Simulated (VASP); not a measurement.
**C: relaxation of cell and atoms with PBE**

Crystal: C.

```
C
1.0
     2.43284    0.00000    0.00000
    -1.21642    2.10690    0.00000
     0.00000    0.00000    2.73433
C
3
Cartesian
  -0.6082 1.0534 1.8229
  0.6082 1.0534 0.9114
  1.2164 0.0000 0.0000
```

The cell was generated, and may not be a known phase.

* Program: VASP 6.6.1
* Task: relaxation of cell and atoms
* Functional: PBE
* Potentials or basis: VASP PAW PBE potentials, release 64 (C)
* Cutoff: 600 eV
* k mesh: 9 × 9 × 6
* Occupations: gaussian, width 0.1 eV
* Spin: no spin polarisation
* Dipole correction: no
* Further INCAR settings: ALGO = Normal; EDIFF = 1e-07; IBRION = 2; EDIFFG = -0.04; NSW = 90; ISIF = 3

```json
{
  "Relaxed volume": "5.48 Å³/atom",
  "Relaxed cell": "a = 2.604 Å, b = 2.604 Å, c = 2.800 Å, α = 90.00°, β = 90.00°, γ = 120.00°",
  "Space group after relaxing (to 0.1 Å)": "P6_222 (No. 180)",
  "Energy gained by relaxing": "240.7 meV/atom",
  "Ionic steps": "7",
  "Pressure after relaxing": "0.7 GPa",
  "Band gap on the k mesh": "2.14 eV (least direct gap 4.93 eV)"
}
```

Stress tensor (GPa, compression positive):
```
0.88 0.00 0.00
0.00 0.88 0.00
0.00 0.00 0.44
```

Step by step:
| step | energy change (eV) | largest force (eV/Å) | pressure (GPa) | volume (Å³) |
| --- | --- | --- | --- | --- |
| 1 | 0.0000 | 0.0000 | 94.78 | 14.02 |
| 2 | 0.1897 | 0.0000 | -59.53 | 20.36 |
| 3 | -0.7183 | 0.0000 | -4.48 | 16.66 |
| 4 | -0.7197 | 0.0000 | -1.77 | 16.55 |
| 5 | -0.7196 | 0.0000 | -0.41 | 16.50 |
| 6 | -0.7212 | 0.0000 | 1.45 | 16.42 |
| 7 | -0.7220 | 0.0000 | 0.74 | 16.45 |

Final structure:
```
C
1.0
     2.60437    0.00000    0.00000
    -1.30218    2.25545    0.00000
     0.00000    0.00000    2.80034
C
3
Direct
  0.00000 0.50000 0.66667
  0.50000 0.50000 0.33333
  0.50000 0.00000 0.00000
```

Levels at points of the mesh, in eV from the valence-band top:
| k point | band 4 | band 5 | band 6 | band 7 | band 8 | band 9 |
| --- | --- | --- | --- | --- | --- | --- |
| (0.00, 0.00, 0.00) | -6.57 | -1.87 | -1.87 | 6.84 | 6.84 | 9.39 |
| (0.00, 0.00, 0.50) | -3.13 | -1.61 | 0.00 | 4.93 | 4.93 | 7.27 |

Wall time 30 s on 1 thread of Intel(R) Xeon(R) Processor (Emerald Rapids), with other jobs on the host, peak memory 0.12 GiB.

Caveat: the volume moved by over 15 % at a fixed basis, so the end points are rough. A k mesh can miss the band edges.
